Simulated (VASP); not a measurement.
# Li (Fm-3m) in VASP: notebook

The runs below take Li through single point, with PBEsol+D3(BJ).

Everything below comes from runs of VASP 6.6.1. Logs are shortened: lines on timing, memory, paths and dates and some standing lists are left out, and cuts for length are marked.

### 1 The cell of the first run

Symmetry: Fm-3m, No. 225, cubic system. The conventional cell has a = 3.687 Å, b = 3.687 Å, c = 3.687 Å, α = 90.00°, β = 90.00°, γ = 90.00°. Within 3.4 Å of Li (site symmetry m-3m) lie 12 Li at 2.61 Å.

This isn't the form of Li at room conditions, which is bcc.

### 2 Single point, PBEsol+D3(BJ)

INCAR

```
SYSTEM = Li
PREC = Accurate
ENCUT = 750
EDIFF = 1E-6
ISMEAR = 0
SIGMA = 0.1
LREAL = .FALSE.
LASPH = .TRUE.
NELM = 120
ALGO = Normal
ISIF = 2
LWAVE = .FALSE.
LCHARG = .FALSE.
GGA = PS
IVDW = 12
NBANDS = 8
GGA_COMPAT = .FALSE.
```

KPOINTS

```
Automatic mesh
0
G
  18 18 18
  0 0 0
```

POSCAR

```
Li
1.0
    0.0000000000      1.8434827356      1.8434827356
    1.8434827356      0.0000000000      1.8434827356
    1.8434827356      1.8434827356      0.0000000000
Li
1
Direct
    0.0000000000      0.0000000000      0.0000000000
```

Potentials or basis: VASP PAW PBE potentials, release 64 (Li_sv).

Run with:

```
$ cat potpaw_PBE.64/Li_sv/POTCAR > POTCAR
$ mpirun -np 1 vasp_std > vasp.out
```

OUTCAR:

```text
SYSTEM = Li
   PREC = Accurate
   ENCUT = 750
   EDIFF = 1E-6
   ISMEAR = 0
   LREAL = .FALSE.
   LASPH = .TRUE.
   NELM = 120
   ISIF = 2
   GGA = PS
   IVDW = 12
 IVDW          = 12

 ion  position               nearest neighbor table
   1  0.000  0.000  0.000-

  LATTYP: Found a face centered cubic cell.
 ALAT       =     3.6869654712

  Lattice vectors:

 A1 = (   0.0000000000,   1.8434827356,   1.8434827356)
 A2 = (   1.8434827356,   0.0000000000,   1.8434827356)
 A3 = (   1.8434827356,   1.8434827356,   0.0000000000)

Analysis of symmetry for initial positions (statically):
=====================================================================
 Subroutine PRICEL returns:
 Original cell was already a primitive cell.

 Routine SETGRP: Setting up the symmetry group for a
 face centered cubic supercell.

 Subroutine GETGRP returns: Found 48 space group operations
 (whereof 48 operations were pure point group operations)
 out of a pool of 48 trial point group operations.

The static configuration has the point symmetry O_h .

Analysis of symmetry for dynamics (positions and initial velocities):
=====================================================================
 Subroutine PRICEL returns:
 Original cell was already a primitive cell.

 Routine SETGRP: Setting up the symmetry group for a
 face centered cubic supercell.

 Subroutine GETGRP returns: Found 48 space group operations
 (whereof 48 operations were pure point group operations)
 out of a pool of 48 trial point group operations.

The dynamic configuration has the point symmetry O_h .

 Subroutine INISYM returns: Found 48 space group operations
 (whereof 48 operations are pure point group operations),
 and found     1 'primitive' translations

----------------------------------------------------------------------------------------

                                     Primitive cell

  volume of cell :      12.5299

  direct lattice vectors                    reciprocal lattice vectors
     0.000000000  1.843482736  1.843482736    -0.271225757  0.271225757  0.271225757
     1.843482736  0.000000000  1.843482736     0.271225757 -0.271225757  0.271225757
     1.843482736  1.843482736  0.000000000     0.271225757  0.271225757 -0.271225757

  length of vectors
     2.607078287  2.607078287  2.607078287     0.469776791  0.469776791  0.469776791

  position of ions in fractional coordinates (direct lattice)
     0.000000000  0.000000000  0.000000000

  ion indices of the primitive-cell ions
   primitive index   ion index
                 1           1

----------------------------------------------------------------------------------------

 KPOINTS: Automatic mesh

Automatic generation of k-mesh.
 Grid dimensions read from file:
 generate k-points for:   18   18   18

 Generating k-lattice:

  Cartesian coordinates                     Fractional coordinates (reciprocal lattice)
    -0.015068098  0.015068098  0.015068098     0.055555556  0.000000000  0.000000000
     0.015068098 -0.015068098  0.015068098     0.000000000  0.055555556  0.000000000
     0.015068098  0.015068098 -0.015068098     0.000000000  0.000000000  0.055555556

  Length of vectors
     0.026098711  0.026098711  0.026098711

  Shift w.r.t. Gamma in fractional coordinates (k-lattice)
     0.000000000  0.000000000  0.000000000

 Subroutine IBZKPT returns following result:
 ===========================================

 Found    195 irreducible k-points:

 Following reciprocal coordinates:
            Coordinates               Weight
  0.000000  0.000000  0.000000      1.000000
  0.055556  0.000000  0.000000      8.000000
  0.111111  0.000000  0.000000      8.000000
  0.166667  0.000000  0.000000      8.000000
  0.222222  0.000000  0.000000      8.000000
  0.277778  0.000000  0.000000      8.000000
[... 16 lines left out ...]
 -0.277778  0.055556  0.000000     24.000000
 -0.222222  0.055556  0.000000     24.000000
 [... further k-points ...]
   k-points           NKPTS =    195   k-points in BZ     NKDIM =    195   number of bands    NBANDS=      8
   number of dos      NEDOS =    301   number of ions     NIONS =      1
   total plane-waves  NPLWV =  13824
   dimension x,y,z NGX =    24 NGY =   24 NGZ =   24
   dimension x,y,z NGXF=    48 NGYF=   48 NGZF=   48
   ions per type =               1
   NGX,Y,Z   is equivalent  to a cutoff of  15.30, 15.30, 15.30 a.u.
   NGXF,Y,Z  is equivalent  to a cutoff of  30.61, 30.61, 30.61 a.u.
 SYSTEM =  Li
   PREC   = accura    normal or accurate (medium, high low for compatibility)
   ISTART =      0    job   : 0-new  1-cont  2-samecut
   ICHARG =      2    charge: 1-file 2-atom 10-const
   ISPIN  =      1    spin polarized calculation?
   LNONCOLLINEAR =      F non collinear calculations
   LSORBIT =      F    spin-orbit coupling
   LASPH  =      T    aspherical Exc in radial PAW
   ENCUT  =  750.0 eV  55.12 Ry    7.42 a.u.   5.82  5.82  5.82*2*pi/ulx,y,z
   NELM   =    120;   NELMIN=  2; NELMDL= -5     # of ELM steps
   EDIFF  = 0.1E-05   stopping-criterion for ELM
   LREAL  =      F    real-space projection
   EDIFFG = 0.1E-04   stopping-criterion for IOM
   NSW    =      0    number of steps for IOM
   IBRION =     -1    ionic relax: 0-MD 1-quasi-New 2-CG
   NFREE  =      0    steps in history (QN), initial steepest desc. (CG)
   ISIF   =      2    stress and relaxation
   ISYM   =      2    0-nonsym 1-usesym 2-fastsym
   POTIM  = 0.5000    time-step for ionic-motion
   TEBEG  =    0.0;   TEEND  =   0.0 temperature during run
   PSTRESS=    0.0 pullay stress
   NELECT =       3.0000    total number of electrons
   NUPDOWN=      -1.0000    fix difference up-down
   EMIN   =  10.00;   EMAX   =-10.00  energy-range for DOS
   EFERMI =   0.00;   METHOD = LEGACY
   ISMEAR =     0;   SIGMA  =   0.10  broadening in eV -4-tet -1-fermi 0-gaus
   EFERMI_NEDOS =   21; number of points for ismear=-14 and -15
   IALGO  =     38    algorithm
   IMIX   =      4    mixing-type and parameters
     AMIX     =   0.40;   BMIX     =  1.00
     AMIX_MAG =   1.60;   BMIX_MAG =  1.00
  volume/ion in A,a.u.               =      12.53        84.56
  Fermi-wavevector in a.u.,A,eV,Ry     =   1.016560  1.921019 14.060171  1.033393
  Thomas-Fermi vector in A             =   2.149910
   LORBIT       =      0    0 simple, 1 ext, 2 COOP (PROOUT), +10 PAW based schemes
   GGA     = PS    functional components
   LHFCALC =     F    Hartree Fock is set to
   AEXX    =    0.0000 exact exchange contribution
   IVDW    =    12    specifies the selected vdW correction
   LEPSILON=     F    determine dielectric tensor
   LRPA    =     F    only Hartree local field effects (RPA)
 non-spin polarized calculation
 Gauss-broadening in eV      SIGMA  =   0.10
  energy-cutoff  :      750.00
  volume of cell :       12.53
 maximum number of plane-waves:       596
   NGX = 11   NGY = 11   NGZ = 11

 number of electron       3.0000000 magnetization

 Free energy of the ion-electron system (eV)
  ---------------------------------------------------
  ext. energy  EPLUGINS =         0.00000000
  ---------------------------------------------------
  free energy    TOTEN  =        -1.72932068 eV

  energy without entropy =       -1.72773769  energy(sigma->0) =       -1.72852919

 E-fermi :   2.2505     XC(G=0):  -8.3062

 val. band max:        2.2014977748   @ k =   0.5000   0.1111   0.0000
 cond. band min:       2.2526897916   @ k =  -0.4444   0.1111   0.0556
 fundamental gap:      0.0511920168
 Fermi energy:         2.2505157874

 k-point     1 :       0.0000    0.0000    0.0000
  band No.  band energies     occupation
      1     -42.9666      2.00000
      2      -1.7776      2.00000
      3      22.2486      0.00000
      4      22.2486      0.00000
      5      22.2486      0.00000
      6      27.0909      0.00000
      7      27.0909      0.00000
      8      27.0909      0.00000

 k-point     2 :       0.0556    0.0000    0.0000
  band No.  band energies     occupation
      1     -42.9633      2.00000
      2      -1.7178      2.00000
      3      21.3263      0.00000
      4      22.0481      0.00000
      5      22.0481      0.00000
      6      26.2549      0.00000
      7      27.4330      0.00000
      8      27.4330      0.00000

 k-point     3 :       0.1111    0.0000    0.0000
  band No.  band energies     occupation
      1     -42.9535      2.00000
      2      -1.5353      2.00000
      3      19.2292      0.00000
      4      21.5880      0.00000
      5      21.5880      0.00000
      6      26.1311      0.00000
      7      28.2440      0.00000
      8      28.2440      0.00000

 k-point     4 :       0.1667    0.0000    0.0000
  band No.  band energies     occupation
      1     -42.9385      2.00000
      2      -1.2295      2.00000
      3      16.8543      0.00000
      4      21.0768      0.00000
      5      21.0768      0.00000
      6      26.4699      0.00000
      7      28.8528      0.00000
      8      28.8528      0.00000

 k-point     5 :       0.2222    0.0000    0.0000
  band No.  band energies     occupation
      1     -42.9201      2.00000
      2      -0.8013      2.00000
      3      14.5358      0.00000
      4      20.6263      0.00000
      5      20.6263      0.00000
      6      26.8588      0.00000
      7      28.3007      0.00000
      8      28.3007      0.00000
[... 177 lines left out ...]
 k-point    22 :      -0.3333    0.0556    0.0000
  band No.  band energies     occupation
      1     -42.8749      2.00000
      2       0.6915      2.00000
      3       9.8863      0.00000
      4      18.8569      0.00000
      5      20.5017      0.00000
      6      24.7084      0.00000
      7      25.5713      0.00000
      8      28.7058      0.00000

 k-point    23 :      -0.2778    0.0556    0.0000
  band No.  band energies     occupation
      1     -42.8922      2.00000
      2       0.0137      2.00000
      3      11.7182      0.00000
      4      18.9414      0.00000
      5      20.9495      0.00000
      6      25.5476      0.00000
      7      26.2653      0.00000
      8      28.8838      0.00000

 k-point    24 :      -0.2222    0.0556    0.0000
  band No.  band energies     occupation
      1     -42.9114      2.00000
      2      -0.5724      2.00000
      3      13.7920      0.00000
      4      19.1838      0.00000
      5      21.4058      0.00000
      6      26.3317      0.00000
      7      27.2159      0.00000
      8      28.3912      0.00000

 [... further k-points ...]

------------------------ aborting loop because EDIFF is reached ----------------------------------------

 Edisp (eV)   -0.24435

 E8    (eV) :    -0.1567

  FORCE on cell =-STRESS in cart. coord.  units (eV):
  Direction    XX          YY          ZZ          XY          YZ          ZX
  --------------------------------------------------------------------------------------
  -------------------------------------------------------------------------------------
  Total       0.85779     0.85779     0.85779    -0.00000     0.00000     0.00000
  in kB     109.68374   109.68374   109.68374    -0.00000     0.00000     0.00000
  external pressure =      109.68 kB  Pullay stress =        0.00 kB

 VOLUME and BASIS-vectors are now :
 -----------------------------------------------------------------------------
  energy-cutoff  :      750.00
  volume of cell :       12.53
      direct lattice vectors                 reciprocal lattice vectors
     0.000000000  1.843482736  1.843482736    -0.271225757  0.271225757  0.271225757
     1.843482736  0.000000000  1.843482736     0.271225757 -0.271225757  0.271225757
     1.843482736  1.843482736  0.000000000     0.271225757  0.271225757 -0.271225757

 POSITION                                       TOTAL-FORCE (eV/Angst)
 -----------------------------------------------------------------------------------
      0.00000      0.00000      0.00000         0.000000     -0.000000      0.000000
 -----------------------------------------------------------------------------------
    total drift:                                0.000000      0.000000     -0.000000

  FREE ENERGIE OF THE ION-ELECTRON SYSTEM (eV)
  ---------------------------------------------------
  free  energy   TOTEN  =        -1.9736708735 eV

  energy  without entropy=       -1.9720878845  energy(sigma->0) =       -1.97287938
```

It took 12 s on 1 thread of Intel Xeon (Emerald Rapids), shared host; peak memory 0.16 GiB.

What came out:

* Free energy: -1.9737 eV
* Pressure: 11.0 GPa
* Band gap on the k mesh: zero (an odd number of electrons rules out a gap without spin polarisation)
* Dispersion energy per atom: -0.244 eV

Caveat: the cell stands under pressure; the PAW data sets were made with another functional, which shifts forces and pressure a little.

### 3 Single point, PBEsol+D3(BJ)

This run uses another cell than the first one, of 13.67 Å³/atom.

INCAR

```
ALGO = Normal
EDIFF = 1E-6
ENCUT = 750
GGA = PS
GGA_COMPAT = F
ISIF = 2
ISMEAR = 0
IVDW = 12
LASPH = T
LCHARG = T
LELF = T
LREAL = F
LVHAR = T
LWAVE = F
NBANDS = 8
NELM = 120
PREC = Accurate
SIGMA = 0.1
```

KPOINTS

```
k-points
0
Gamma
  16 16 16
```

POSCAR

```
Li
1.0
    0.0000000000      1.8977081253      1.8977081253
    1.8977081253      0.0000000000      1.8977081253
    1.8977081253      1.8977081253      0.0000000000
Li
1
Direct
    0.0000000000      0.0000000000      0.0000000000
```

Potentials or basis: VASP PAW PBE potentials, release 64 (Li_sv).

Run with:

```
$ cat potpaw_PBE.64/Li_sv/POTCAR > POTCAR
$ mpirun -np 1 vasp_std > vasp.out
```

It took 9.7 s on 1 thread of Intel Xeon 8481C, shared host; peak memory 0.15 GiB.

Results (log left out):

```yaml
Free_energy: -2.0396 eV
Pressure: 7.3 GPa
Band_gap_on_the_k_mesh: zero (an odd number of electrons rules out a gap without spin polarisation)
Dispersion_energy_per_atom: -0.224 eV
```

Levels at points of the mesh, in eV from the Fermi level:
```
           k point  band 1  band 2  band 3  band 4  band 5
(0.00, 0.00, 0.00)  -45.31   -3.97   18.86   18.86   18.86
(0.50, 0.00, 0.00)  -45.23   -0.21    4.51   16.58   16.58
(0.50, 0.50, 0.00)  -45.20    1.85    6.34   10.96   10.96
```

Caveat: the cell stands under pressure; the PAW data sets were made with another functional, which shifts forces and pressure a little.

### 4 Single point, PBEsol+D3(BJ)

This run uses another cell than the first one, of 16.63 Å³/atom.

INCAR

```
PREC = Accurate
ENCUT = 750
EDIFF = 1E-6
ISMEAR = 0
SIGMA = 0.1
LREAL = False
LASPH = True
NELM = 120
ALGO = Normal
ISIF = 2
LWAVE = False
LCHARG = False
GGA = PS
IVDW = 12
NBANDS = 8
GGA_COMPAT = False
```

KPOINTS

```
regular mesh
0
Gamma
  18 18 18
```

POSCAR

```
Li
1.0
    0.0000000000      2.0260930659      2.0260930659
    2.0260930659      0.0000000000      2.0260930659
    2.0260930659      2.0260930659      0.0000000000
Li
1
Direct
    0.0000000000      0.0000000000      0.0000000000
```

Run with:

```
$ cat potpaw_PBE.64/Li_sv/POTCAR > POTCAR
$ mpirun -np 1 vasp_std > vasp.out
```

Wall time 23 s (1 thread of Intel Xeon 8481C, shared host); peak memory 0.18 GiB.

The run converged. Its results:

```yaml
Free_energy: -2.1193 eV
Pressure: 1.6 GPa
Band_gap_on_the_k_mesh: zero (an odd number of electrons rules out a gap without spin polarisation)
Dispersion_energy_per_atom: -0.183 eV
```

Levels at points of the mesh, in eV from the Fermi level:
```csv
k point,band 1,band 2,band 3,band 4,band 5,band 6,band 7
"(0.00, 0.00, 0.00)",-45.59,-3.80,16.49,16.49,16.49,20.68,20.68
"(0.50, 0.00, 0.00)",-45.54,-0.11,3.63,14.50,14.50,18.78,18.78
"(0.50, 0.50, 0.00)",-45.53,1.68,5.46,9.62,9.62,11.99,18.24
```

Caveat: the PAW data sets were made with another functional, which shifts forces and pressure a little.

### 5 Overview

```tsv
cell	k mesh	gap on the mesh (eV)	pressure (GPa)
a = 2.607 Å, angles 60.0°, 1 atom	18 × 18 × 18	none	11.0
a = 2.684 Å, angles 60.0°, 1 atom	16 × 16 × 16	none	7.3
a = 2.865 Å, angles 60.0°, 1 atom	18 × 18 × 18	none	1.6
```

Alike in all rows: task single point; level PBEsol+D3(BJ); potentials or basis VASP PAW PBE potentials, release 64 (Li_sv); no spin polarisation; cutoff (eV) 750; smearing gaussian 0.1 eV.

Caveats: the PAW data sets were made with another functional, which shifts forces and pressure a little; the cell stands under pressure (at least some runs).

Absolute energies hang on the potentials; compare differences alone.

The gap in the log of VASP goes by the Fermi energy; the results here count the filled bands.